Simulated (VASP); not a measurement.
## RaSe: relaxation of shape and atoms at fixed volume with PBEsol

The system is RaSe.

```xyz
2
Lattice="4.7294 0.0000 0.0000 -2.3647 4.0958 0.0000 0.0000 0.0000 4.2583" Properties=species:S:1:pos:R:3 pbc="T T T"
Ra    0.0000    0.0000    0.0000
Se    2.3647    1.3653    2.1291
```

- Program: VASP 6.6.1
- Task: relaxation of shape and atoms at fixed volume
- Functional: PBEsol
- Potentials or basis: VASP PAW PBE potentials, release 64 (Ra_sv, Se)
- Cutoff: 600 eV
- k mesh: 6 × 6 × 4
- Occupations: gaussian, width 0.05 eV
- Spin: no spin polarisation
- Dipole correction: no
- Further INCAR settings: ALGO = Normal; EDIFF = 1e-06; IBRION = 2; EDIFFG = -0.04; NSW = 60; ISIF = 4

| Quantity | Value |
| --- | --- |
| Energy gained by relaxing | 0.2 meV/atom |
| Ionic steps | 2 |
| Pressure after relaxing | -2.5 GPa |
| Band gap on the k mesh | 1.51 eV |

Stress tensor (GPa, compression positive):
```
-2.50  0.00  0.00
 0.00 -2.50  0.00
 0.00  0.00 -2.41
```

The path:
| step | energy change (eV) | largest force (eV/Å) | pressure (GPa) | volume (Å³) |
| --- | --- | --- | --- | --- |
| 1 | 0.0000 | 0.0000 | -2.46 | 82.49 |
| 2 | -0.0003 | 0.0000 | -2.47 | 82.49 |

Final structure:
```
Ra Se
1.0
     4.72267    0.00000    0.00000
    -2.36134    4.08995    0.00000
     0.00000    0.00000    4.27043
Ra Se
1 1
Direct
  0.00000 0.00000 0.00000
  0.66667 0.33333 0.50000
```

Levels at points of the mesh, in eV from the valence-band top:
```
           k point  band 4  band 5  band 6  band 7  band 8  band 9  band 10  band 11  band 12
(0.00, 0.00, 0.00)  -10.64  -10.50   -0.71   -0.71    0.00    1.51     2.15     5.20     5.20
(0.50, 0.00, 0.00)  -10.42   -9.82   -2.02   -0.54   -0.43    2.14     4.83     5.28     5.77
(0.00, 0.00, 0.50)  -10.55   -9.59   -2.47   -0.62   -0.62    3.85     3.85     4.26     4.53
(0.50, 0.00, 0.50)  -10.64  -10.50   -1.51   -1.11   -1.10    3.17     4.40     6.73     6.93
```

It took 19 s on 1 thread of Intel(R) Xeon(R) 6975P-C (Granite Rapids) (shared host), peak memory 0.26 GiB.

Caveat: the PAW data sets were made with another functional, which shifts forces and pressure a little; spin-orbit coupling is left out, which moves the levels of the heavy elements.
